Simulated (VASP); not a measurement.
Write the native input for VASP 6.6.1 that does the following.

| Item | Value |
| --- | --- |
| Task | single point |
| Functional | r2SCAN |
| Dispersion | D3(BJ) |
| Potentials or basis | VASP PAW PBE potentials, release 64 (Ru_pv, Si) |
| Cutoff | 550 eV |
| k mesh | 9 × 9 × 9 |
| Occupations | tetrahedron |
| Spin | no spin polarisation |
| Hubbard terms | Ru d U = 4.0 eV |
| Dipole correction | no |
| Further INCAR settings | ALGO = Normal; EDIFF = 1e-06; NBANDS = 16 |

Crystal: SiRu.

```
Ru Si
1.0
     2.91612    0.00000    0.00000
     0.00000    2.91612    0.00000
     0.00000    0.00000    2.91612
Ru Si
1 1
Direct
  0.00000 0.00000 0.00000
  0.50000 0.50000 0.50000
```

One way to write it, as run:

POSCAR

```
SiRu
1.0
    2.9161240700      0.0000000000      0.0000000000
    0.0000000000      2.9161240700      0.0000000000
    0.0000000000      0.0000000000      2.9161240700
Ru Si
1 1
Direct
    0.0000000000      0.0000000000      0.0000000000
    0.5000000000      0.5000000000      0.5000000000
```

INCAR.step1

```
SYSTEM = SiRu
PREC = Accurate ; ENCUT = 550
ISMEAR = -5 ; SIGMA = 0.1
LREAL = .FALSE. ; LASPH = .TRUE.
NELM = 200 ; LMAXMIX = 4
LDAU = .TRUE. ; LDAUTYPE = 2
LDAUL = 2 -1 ; LDAUU = 4 0
LDAUJ = 0 0 ; NBANDS = 16
GGA = PE ; ALGO = Normal
EDIFF = 1E-5 ; LWAVE = .TRUE.
LCHARG = .FALSE. ; GGA_COMPAT = .FALSE.
```

INCAR.step2

```
SYSTEM = SiRu
PREC = Accurate ; ENCUT = 550
EDIFF = 1E-6 ; ISMEAR = -5
SIGMA = 0.1 ; LREAL = .FALSE.
LASPH = .TRUE. ; NELM = 200
ALGO = Normal ; ISIF = 2
LWAVE = .FALSE. ; LCHARG = .FALSE.
LMAXMIX = 4 ; LDAU = .TRUE.
LDAUTYPE = 2 ; LDAUL = 2 -1
LDAUU = 4 0 ; LDAUJ = 0 0
LDAUPRINT = 1 ; METAGGA = R2SCAN
LMIXTAU = .TRUE. ; IVDW = 12
VDW_S6 = 1.0 ; VDW_S8 = 0.78981345
VDW_A1 = 0.49484001 ; VDW_A2 = 5.73083694
NBANDS = 16 ; ISTART = 1
GGA_COMPAT = .FALSE.
```

KPOINTS

```
regular mesh
0
G
  9 9 9
  0 0 0
```

Potentials or basis: VASP PAW PBE potentials, release 64 (Ru_pv, Si).

Launch:

```bash
$ cat potpaw_PBE.64/Ru_pv/POTCAR potpaw_PBE.64/Si/POTCAR > POTCAR
$ cp INCAR.step1 INCAR
$ mpirun -np 1 vasp_std > vasp.out
$ cp INCAR.step2 INCAR
$ mpirun -np 1 vasp_std > vasp.out
```

Results of the run:

The pressure is -8.0 GPa, the band gap on the k mesh is zero (band 9 reaches 13.86 eV, above the bottom of band 10 at 13.29 eV) and the dispersion energy per atom is -0.277 eV.

Caveat: the PAW data sets were made with another functional, which shifts forces and pressure a little; U without spin polarisation on a metal has little footing; pairwise dispersion overbinds metals, which lowers pressure and volume; the U is typed as a test and isn't derived for this compound; tetrahedron occupations give inexact forces and stress in metals.

Wall time 68 s on 1 thread of AMD EPYC 9R45 (Zen 5) (shared host), peak memory 0.12 GiB.
